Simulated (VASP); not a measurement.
# Au6Cl in VASP: relaxation of the atoms with PBE+D3(BJ)

Aim: the relaxation of the atoms of Au6Cl with PBE+D3(BJ).

All numbers are computed with VASP 6.6.1; they aren't measurements. Logs are shortened: lines on timing, memory, paths and dates and some standing lists are left out, and cuts for length are marked.

### Step 1. The cell of the first run

The cell holds a slab with vacuum, 14 atoms: a = 5.803 Å, b = 5.803 Å, c = 24.736 Å, α = 90.00°, β = 90.00°, γ = 120.00°.

### Step 2. Relaxation of the atoms, PBE+D3(BJ)

INCAR

```
SYSTEM = Au6Cl
PREC = Accurate
ENCUT = 520
EDIFF = 1E-7
ISMEAR = 0
SIGMA = 0.1
LREAL = .False.
LASPH = .True.
NELM = 100
ALGO = Normal
ISIF = 2
LWAVE = .False.
LCHARG = .False.
LDIPOL = .True.
IDIPOL = 3
DIPOL = 0.5 0.5 0.462
GGA = PE
IVDW = 12
IBRION = 2
NSW = 100
EDIFFG = -0.04
LUSENCCL = .False.
```

KPOINTS

```
Automatic mesh
0
Gamma
  4 4 1
  0 0 0
```

POSCAR

```
Au6Cl
1.0
    5.8027911561      0.0000000000      0.0000000000
   -2.9013955780      5.0253645540      0.0000000000
    0.0000000000      0.0000000000     24.7360591388
Au Cl
12 2
Selective dynamics
Direct
    0.3333333333      0.1666666667      0.3234144920  F F F
    0.3333333333      0.6666666667      0.3234144920  F F F
    0.8333333333      0.1666666667      0.3234144920  F F F
    0.8333333333      0.6666666667      0.3234144920  F F F
    0.6666666667      0.3333333333      0.4242374335  T T T
    0.6666666667      0.8333333333      0.4242374335  T T T
    0.1666666667      0.3333333333      0.4242374335  T T T
    0.1666666667      0.8333333333      0.4242374335  T T T
    0.0000000000      0.5000000000      0.5250585599  T T T
    0.0000000000      0.0000000000      0.5250585599  T T T
    0.5000000000      0.5000000000      0.5250585599  T T T
    0.5000000000      0.0000000000      0.5250585599  T T T
    0.1666666667      0.3333333333      0.6487646031  T T T
    0.1666666667      0.3333333333      0.7295414151  T T T
```

Potentials or basis: VASP PAW PBE potentials, release 64 (Au, Cl).

Run with:

```console
$ cat potpaw_PBE.64/Au/POTCAR potpaw_PBE.64/Cl/POTCAR > POTCAR
$ mpirun -np 1 vasp_std > vasp.out
```

OUTCAR:

```text
SYSTEM = Au6Cl
   PREC = Accurate
   ENCUT = 520
   EDIFF = 1E-7
   ISMEAR = 0
   LREAL = .False.
   LASPH = .True.
   NELM = 100
   ISIF = 2
   GGA = PE
   IVDW = 12
   IBRION = 2
   NSW = 100
   EDIFFG = -0.04
 IVDW          = 12

 ion  position               nearest neighbor table
   1  0.333  0.167  0.323-   2 2.90   2 2.90   4 2.90   4 2.90   3 2.90   3 2.90   7 3.00   8 3.00
                             5 3.00
   2  0.333  0.667  0.323-   1 2.90   1 2.90   3 2.90   3 2.90   4 2.90   4 2.90   8 3.00   7 3.00
                             6 3.00
   3  0.833  0.167  0.323-   4 2.90   4 2.90   2 2.90   2 2.90   1 2.90   1 2.90   5 3.00   6 3.00
                             7 3.00
   4  0.833  0.667  0.323-   3 2.90   3 2.90   1 2.90   1 2.90   2 2.90   2 2.90   6 3.00   5 3.00
                             8 3.00
   5  0.667  0.333  0.424-   6 2.90   6 2.90   8 2.90   8 2.90   7 2.90   7 2.90  12 3.00   9 3.00
                            11 3.00   3 3.00   4 3.00   1 3.00
   6  0.667  0.833  0.424-   5 2.90   5 2.90   7 2.90   7 2.90   8 2.90   8 2.90  11 3.00  10 3.00
                            12 3.00   4 3.00   3 3.00   2 3.00
   7  0.167  0.333  0.424-   8 2.90   8 2.90   6 2.90   6 2.90   5 2.90   5 2.90  10 3.00  11 3.00
                             9 3.00   1 3.00   2 3.00   3 3.00
   8  0.167  0.833  0.424-   7 2.90   7 2.90   5 2.90   5 2.90   6 2.90   6 2.90   9 3.00  12 3.00
                            10 3.00   2 3.00   1 3.00   4 3.00
   9  0.000  0.500  0.525-  10 2.90  10 2.90  12 2.90  12 2.90  11 2.90  11 2.90   8 3.00   5 3.00
                             7 3.00
  10  0.000  0.000  0.525-   9 2.90   9 2.90  11 2.90  11 2.90  12 2.90  12 2.90   7 3.00   6 3.00
                             8 3.00
  11  0.500  0.500  0.525-  12 2.90  12 2.90  10 2.90  10 2.90   9 2.90   9 2.90   6 3.00   7 3.00
                             5 3.00
  12  0.500  0.000  0.525-  11 2.90  11 2.90   9 2.90   9 2.90  10 2.90  10 2.90   5 3.00   8 3.00
                             6 3.00
  13  0.167  0.333  0.649-  14 2.00
  14  0.167  0.333  0.730-  13 2.00

  LATTYP: Found a hexagonal cell.
 ALAT       =     5.8027911561
 C/A-ratio  =     4.2627863856

  Lattice vectors:

 A1 = (   5.8027911561,   0.0000000000,   0.0000000000)
 A2 = (  -2.9013955780,   5.0253645540,   0.0000000000)
 A3 = (   0.0000000000,   0.0000000000,  24.7360591388)

Analysis of symmetry for initial positions (statically):
=====================================================================
 Subroutine PRICEL returns:
 Original cell was already a primitive cell.

 Routine SETGRP: Setting up the symmetry group for a
 hexagonal supercell.

 Subroutine GETGRP returns: Found  6 space group operations
 (whereof  2 operations were pure point group operations)
 out of a pool of 24 trial point group operations.

The static configuration has the point symmetry C_1h.
 The point group associated with its full space group is C_3v.

Analysis of symmetry for dynamics (positions and initial velocities):
=====================================================================
 Subroutine PRICEL returns:
 Original cell was already a primitive cell.

 Routine SETGRP: Setting up the symmetry group for a
 hexagonal supercell.

 Subroutine GETGRP returns: Found  6 space group operations
 (whereof  2 operations were pure point group operations)
 out of a pool of 24 trial point group operations.

The dynamic configuration has the point symmetry C_1h.
 The point group associated with its full space group is C_3v.

Analysis of constrained symmetry for selective dynamics:
=====================================================================
 Subroutine PRICEL returns:
 Original cell was already a primitive cell.

 Routine SETGRP: Setting up the symmetry group for a
 hexagonal supercell.

 Subroutine GETGRP returns: Found  6 space group operations
 (whereof  2 operations were pure point group operations)
 out of a pool of 24 trial point group operations.

The constrained configuration has the point symmetry C_1h.
 The point group associated with its full space group is C_3v.

 Subroutine INISYM returns: Found  6 space group operations
 (whereof  2 operations are pure point group operations),
 and found     1 'primitive' translations

----------------------------------------------------------------------------------------

                                     Primitive cell

  volume of cell :     721.3317

  direct lattice vectors                    reciprocal lattice vectors
     5.802791156  0.000000000  0.000000000     0.172330862  0.099495269 -0.000000000
    -2.901395578  5.025364554  0.000000000     0.000000000  0.198990539  0.000000000
     0.000000000  0.000000000 24.736059139     0.000000000 -0.000000000  0.040426811

  length of vectors
     5.802791156  5.802791156 24.736059139     0.198990539  0.198990539  0.040426811

  position of ions in fractional coordinates (direct lattice)
     0.333333333  0.166666667  0.323414492
     0.333333333  0.666666667  0.323414492
     0.833333333  0.166666667  0.323414492
     0.833333333  0.666666667  0.323414492
     0.666666667  0.333333333  0.424237433
     0.666666667  0.833333333  0.424237433
     0.166666667  0.333333333  0.424237433
     0.166666667  0.833333333  0.424237433
     0.000000000  0.500000000  0.525058560
     0.000000000  0.000000000  0.525058560
     0.500000000  0.500000000  0.525058560
     0.500000000  0.000000000  0.525058560
     0.166666667  0.333333333  0.648764603
     0.166666667  0.333333333  0.729541415

  ion indices of the primitive-cell ions
   primitive index   ion index
                 1           1
                 2           2
                 3           3
                 4           4
                 5           5
                 6           6
                 7           7
                 8           8
                 9           9
                10          10
                11          11
                12          12
                13          13
                14          14

----------------------------------------------------------------------------------------

 KPOINTS: Automatic mesh

Automatic generation of k-mesh.
 Grid dimensions read from file:
 generate k-points for:    4    4    1

 Generating k-lattice:

  Cartesian coordinates                     Fractional coordinates (reciprocal lattice)
     0.043082715  0.024873817 -0.000000000     0.250000000  0.000000000  0.000000000
     0.000000000  0.049747635  0.000000000     0.000000000  0.250000000  0.000000000
     0.000000000 -0.000000000  0.040426811     0.000000000  0.000000000  1.000000000

  Length of vectors
     0.049747635  0.049747635  0.040426811

  Shift w.r.t. Gamma in fractional coordinates (k-lattice)
     0.000000000  0.000000000  0.000000000

 Subroutine IBZKPT returns following result:
 ===========================================

 Found      4 irreducible k-points:

 Following reciprocal coordinates:
            Coordinates               Weight
  0.000000  0.000000  0.000000      1.000000
  0.250000  0.000000  0.000000      6.000000
  0.500000  0.000000  0.000000      3.000000
  0.250000  0.250000  0.000000      6.000000
   k-points           NKPTS =      4   k-points in BZ     NKDIM =      4   number of bands    NBANDS=     87
   number of dos      NEDOS =    301   number of ions     NIONS =     14
   total plane-waves  NPLWV = 442368
   dimension x,y,z NGX =    48 NGY =   48 NGZ =  192
   dimension x,y,z NGXF=    96 NGYF=   96 NGZF=  384
   ions per type =              12   2
   NGX,Y,Z   is equivalent  to a cutoff of  13.75, 13.75, 12.90 a.u.
   NGXF,Y,Z  is equivalent  to a cutoff of  27.50, 27.50, 25.81 a.u.
 SYSTEM =  Au6Cl
   PREC   = accura    normal or accurate (medium, high low for compatibility)
   ISTART =      0    job   : 0-new  1-cont  2-samecut
   ICHARG =      2    charge: 1-file 2-atom 10-const
   ISPIN  =      1    spin polarized calculation?
   LNONCOLLINEAR =      F non collinear calculations
   LSORBIT =      F    spin-orbit coupling
   LASPH  =      T    aspherical Exc in radial PAW
   ENCUT  =  520.0 eV  38.22 Ry    6.18 a.u.  10.79 10.79 45.99*2*pi/ulx,y,z
   NELM   =    100;   NELMIN=  2; NELMDL= -5     # of ELM steps
   EDIFF  = 0.1E-06   stopping-criterion for ELM
   LREAL  =      F    real-space projection
   EDIFFG = -.4E-01   stopping-criterion for IOM
   NSW    =    100    number of steps for IOM
   IBRION =      2    ionic relax: 0-MD 1-quasi-New 2-CG
   NFREE  =      1    steps in history (QN), initial steepest desc. (CG)
   ISIF   =      2    stress and relaxation
   ISYM   =      2    0-nonsym 1-usesym 2-fastsym
   POTIM  = 0.5000    time-step for ionic-motion
   TEBEG  =    0.0;   TEEND  =   0.0 temperature during run
   PSTRESS=    0.0 pullay stress
   NELECT =     146.0000    total number of electrons
   NUPDOWN=      -1.0000    fix difference up-down
   EMIN   =  10.00;   EMAX   =-10.00  energy-range for DOS
   EFERMI =   0.00;   METHOD = LEGACY
   ISMEAR =     0;   SIGMA  =   0.10  broadening in eV -4-tet -1-fermi 0-gaus
   EFERMI_NEDOS =   21; number of points for ismear=-14 and -15
   IALGO  =     38    algorithm
   IMIX   =      4    mixing-type and parameters
     AMIX     =   0.40;   BMIX     =  1.00
     AMIX_MAG =   1.60;   BMIX_MAG =  1.00
  volume/ion in A,a.u.               =      51.52       347.70
  Fermi-wavevector in a.u.,A,eV,Ry     =   0.961201  1.816406 12.570517  0.923907
  Thomas-Fermi vector in A             =   2.090552
   LORBIT       =      0    0 simple, 1 ext, 2 COOP (PROOUT), +10 PAW based schemes
   GGA     = PE    functional components
   LHFCALC =     F    Hartree Fock is set to
   AEXX    =    0.0000 exact exchange contribution
   IVDW    =    12    specifies the selected vdW correction
   LEPSILON=     F    determine dielectric tensor
   LRPA    =     F    only Hartree local field effects (RPA)
 conjugate gradient relaxation of ions
 non-spin polarized calculation
 Gauss-broadening in eV      SIGMA  =   0.10
  energy-cutoff  :      520.00
  volume of cell :      721.33
 maximum number of plane-waves:     19447
 NGX is ok and might be reduce to    48

 dipolmoment           0.000000      0.000000     -0.175511 electrons x Angstroem

--------------------------------------- Ionic step        1  -------------------------------------------

 number of electron     146.0000011 magnetization

 Free energy of the ion-electron system (eV)
  ---------------------------------------------------
  ext. energy  EPLUGINS =         0.00000000
  ---------------------------------------------------
  free energy    TOTEN  =       -39.96407391 eV

  energy without entropy =      -39.92294777  energy(sigma->0) =      -39.94351084

------------------------ aborting loop because EDIFF is reached ----------------------------------------

 Edisp (eV)   -5.51016

 E8    (eV) :    -2.5453
[... 141 lines left out ...]
  FREE ENERGIE OF THE ION-ELECTRON SYSTEM (eV)
  ---------------------------------------------------
  free  energy   TOTEN  =       -45.4844950347 eV

  energy  without entropy=      -45.4430926755  energy(sigma->0) =      -45.46379386

[... ionic steps 4 to 22 ...]

--------------------------------------- Ionic step       23  -------------------------------------------

 number of electron     146.0000010 magnetization

------------------------ aborting loop because EDIFF is reached ----------------------------------------
[... 99 lines left out ...]
--------------------------------------- Ionic step       25  -------------------------------------------

 number of electron     146.0000014 magnetization

 dipolmoment           0.000000      0.000000      0.141574 electrons x Angstroem

 Free energy of the ion-electron system (eV)
  ---------------------------------------------------
  ext. energy  EPLUGINS =         0.00000000
  ---------------------------------------------------
  free energy    TOTEN  =       -39.94197173 eV

  energy without entropy =      -39.87901740  energy(sigma->0) =      -39.91049457

 E-fermi :  -0.8884     XC(G=0):  -5.0670

 val. band max:       -1.0519387149   @ k =   0.5000   0.0000   0.0000
 cond. band min:      -0.8870016516   @ k =   0.5000   0.0000   0.0000
 fundamental gap:      0.1649370632
 Fermi energy:        -0.8883687620

 k-point     1 :       0.0000    0.0000    0.0000
  band No.  band energies     occupation
      1     -17.7751      2.00000
      2     -14.5186      2.00000
      3      -9.6441      2.00000
      4      -8.2731      2.00000
      5      -7.8324      2.00000
      6      -7.4342      2.00000
[... 341 lines left out ...]
     84       4.1496      0.00000
     85       4.5646      0.00000
 [bands above 85 left out]

------------------------ aborting loop because EDIFF is reached ----------------------------------------

 vacuum level on the upper side and lower side of the slab       (xc-potential included)         0.379        -0.448

 Edisp (eV)   -5.62785

 E8    (eV) :    -2.5963

  FORCE on cell =-STRESS in cart. coord.  units (eV):
  Direction    XX          YY          ZZ          XY          YZ          ZX
  --------------------------------------------------------------------------------------
  -------------------------------------------------------------------------------------
  Total     -15.04160   -15.04160    -0.30785    -0.00000     0.00000     0.00000
  in kB     -33.40946   -33.40946    -0.68377    -0.00000     0.00000     0.00000
  external pressure =      -22.50 kB  Pullay stress =        0.00 kB
[... 29 lines left out ...]
  FREE ENERGIE OF THE ION-ELECTRON SYSTEM (eV)
  ---------------------------------------------------
  free  energy   TOTEN  =       -45.5698201384 eV

  energy  without entropy=      -45.5068658032  energy(sigma->0) =      -45.53834297

 reached required accuracy - stopping structural energy minimisation

 vacuum level on the upper side and lower side of the slab         5.189         4.331
```

Run time: 26 min. Hardware: 1 × NVIDIA H100 80GB with 1 thread of AMD EPYC 7R13 (Zen 3), shared host; peak memory 1.8 GiB.

What came out:

```
Free energy                : -45.5698 eV
Energy gained by relaxing  : 6.8 meV/atom
Ionic steps                : 25
Band gap on the k mesh     : zero (bands 73 and 74 overlap by 0.58 eV)
Dispersion energy per atom : -0.402 eV
```

The path:
```
step  energy change (eV)  largest force on free atoms (eV/Å)  pressure (GPa)
   1              0.0000                              0.6271           -2.56
   2             -0.0094                              0.2971           -2.68
   3             -0.0103                              0.1484           -2.66
   4             -0.0120                              0.1460           -2.66
   5             -0.0170                              0.1392           -2.68
   6             -0.0260                              0.1220           -2.71
   7             -0.0402                              0.1323           -2.77
   8             -0.0468                              0.2118           -2.85
   9             -0.0484                              0.1678           -2.83
  10             -0.0516                              0.1374           -2.84
  11             -0.0575                              0.1504           -2.88
  12             -0.0543                              0.3253           -2.92
  13             -0.0585                              0.2216           -2.90
  14             -0.0633                              0.1145           -2.87
  15             -0.0668                              0.1313           -2.81
  16             -0.0725                              0.0896           -2.79
  17             -0.0759                              0.1076           -2.75
  18             -0.0798                              0.0996           -2.70
  19             -0.0858                              0.1141           -2.54
  20             -0.0903                              0.1038           -2.49
  21             -0.0911                              0.1215           -2.45
  22             -0.0941                              0.0661           -2.36
  23             -0.0950                              0.0441           -2.27
  24             -0.0950                              0.0454           -2.26
  25             -0.0956                              0.0352           -2.25
```

Final structure:
```
Au Cl
1.0
     5.80279    0.00000    0.00000
    -2.90140    5.02536    0.00000
     0.00000    0.00000   24.73606
Au Cl
12 2
Direct
  0.33333 0.16667 0.32341
  0.33333 0.66667 0.32341
  0.83333 0.16667 0.32341
  0.83333 0.66667 0.32341
  0.66674 0.33348 0.42366
  0.66674 0.83326 0.42366
  0.16667 0.33333 0.42279
  0.16652 0.83326 0.42366
  0.99936 0.50064 0.52275
  0.99936 0.99872 0.52275
  0.50128 0.50064 0.52275
  0.50000 0.00000 0.52298
  0.16667 0.33333 0.62308
  0.16667 0.33333 0.70825
```

Caveat: spin-orbit coupling is left out, which moves the levels of the heavy elements.

The gap in the log of VASP goes by the Fermi energy; the results here count the filled bands.